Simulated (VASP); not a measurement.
Here is a VASP 6.6.1 calculation.

The input INCAR:

```
PREC = Accurate ; ENCUT = 400
EDIFF = 1E-6 ; ISMEAR = 0
SIGMA = 0.05 ; LREAL = False
LASPH = True ; NELM = 120
ALGO = Normal ; ISIF = 2
LWAVE = False ; LCHARG = False
LDIPOL = True ; IDIPOL = 3
DIPOL = 0.5 0.5 0.284 ; GGA = PE
IVDW = 12 ; NBANDS = 20
GGA_COMPAT = False ; NELMDL = -8
```

KPOINTS

```
Automatic mesh
0
Gamma
  9 9 1
```

POSCAR

```
WSe2
1.0
    3.2857532504      0.0000000000      0.0000000000
   -1.6428766252      2.8455457854      0.0000000000
    0.0000000000      0.0000000000     20.0187095360
W Se
1 2
Direct
    0.0000000000      0.0000000000      0.2839521078
    0.3333333333      0.6666666667      0.3680911361
    0.3333333333      0.6666666667      0.1998130795
```

Potentials or basis: VASP PAW PBE potentials, release 64 (W_sv, Se).

Run with:

```sh
$ cat potpaw_PBE.64/W_sv/POTCAR potpaw_PBE.64/Se/POTCAR > POTCAR
$ mpirun -np 1 vasp_std > vasp.out
```

(1) Predict the band gap on the k mesh.

(2) Estimate the largest force.

(3) Predict the dispersion energy per atom.

Answers

(1) 1.67 eV.

(2) 0.052 eV/Å.

(3) -0.338 eV.

Caveat: spin-orbit coupling is left out, which moves the levels of the heavy elements.

The PBE+D3(BJ) single point behind this (3 atoms in its input) needed 1.7 min (wall time) on one MPI rank of Intel Xeon 8481C. The host was shared with other jobs, which can slow a run.
